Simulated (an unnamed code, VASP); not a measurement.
**Two plane-wave programs on MgH2**

File INCAR:

```
SYSTEM = MgH2
PREC = Accurate
ENCUT = 840
EDIFF = 1E-7
ISMEAR = 0
SIGMA = 0.02
LREAL = .FALSE.
LASPH = .TRUE.
NELM = 120
ALGO = Normal
ISIF = 3
LWAVE = .FALSE.
LCHARG = .FALSE.
GGA = PE
IBRION = 2
NSW = 100
EDIFFG = -0.01
GGA_COMPAT = .FALSE.
NELMIN = 4
```

File KPOINTS:

```
Automatic mesh
0
G
  12 12 6
  0 0 0
```

POSCAR

```
MgH2
1.0
    3.0137309686      0.0000000000      0.0000000000
   -1.5068654843      2.6099675790      0.0000000000
    0.0000000000      0.0000000000      4.6069080180
Mg H
1 2
Direct
    0.0000000000      0.0000000000      0.0000000000
    0.6666666667      0.3333333333      0.7982205417
    0.3333333333      0.6666666667      0.2017794583
```

Input for the unnamed code:

```yaml
crystal:
  lattice:
    - [3.0137309686, 0.0, 0.0]
    - [-1.5068654843, 2.609967579, 0.0]
    - [0.0, 0.0, 4.606908018]
  atoms:
    - { symbol: Mg, position: [0.0, 0.0, 0.0] }
    - { symbol: H, position: [0.6666666667, 0.3333333333, 0.7982205417] }
    - { symbol: H, position: [0.3333333333, 0.6666666667, 0.2017794583] }
basis:
  ecutwfc: 420
kpoints:
  mp_grid: { grid: [12, 12, 6] }
hamiltonian:
  xc: pbe
scf:
  occupations: { method: gaussian, width: 0.02 }
output:
  forces: true
  stress: true
  eigenvalues: true
  write_density: true
  write_potential: true
  elf: true
  volumetric_format: npy
relax:
  adjacent_minimum: "off"
  f_tol: 0.01
  max_steps: 80
  cell: { stress_tol: 0.05 }
```

Change from the starting cell: species swapped into the CrSe2 type (P-3m1, No. 164).

Alike in both runs: task relaxation of cell and atoms; functional PBE; k mesh 12 × 12 × 6; occupations gaussian, width 0.02 eV; no spin polarisation.

|  | VASP | unnamed code |
| --- | --- | --- |
| version | VASP 6.6.1 | unnamed code |
| potentials or method | VASP PAW PBE potentials, release 64 (Mg_sv, H) | scalar-relativistic, plane waves, PAW |
| plane-wave cutoff (eV) | 840 | 420 |
| valence electrons in the cell | 12 | 12 |

```tsv
	VASP	unnamed code	unnamed code less VASP
gap on the k mesh at the Fermi level, each at its own relaxed structure (eV)	4.37	4.58	+0.215
relaxed volume (Å³/atom)	12.55	13.77	+1.217
relaxed length of the cell vector where the two differ most in proportion (Å)	4.782	5.233	+0.4512
```

One of these differences is far larger than is usual between the two programs; its cause wasn't traced.

How long it took:

- unnamed code: 26 s of wall time on 1 thread of an Arm Neoverse V1, started by `dft run input.yaml --threads 1 --pin off --max-ram 2560MiB --backend cpu --events-out ev --progress --plain --runs-dir out`.

Each time is that of a single run on a host shared with other jobs, which can slow it. The unnamed code's time covers its whole relaxation, of 10 steps. The unnamed code was a development build. These times show the scale of the cost.
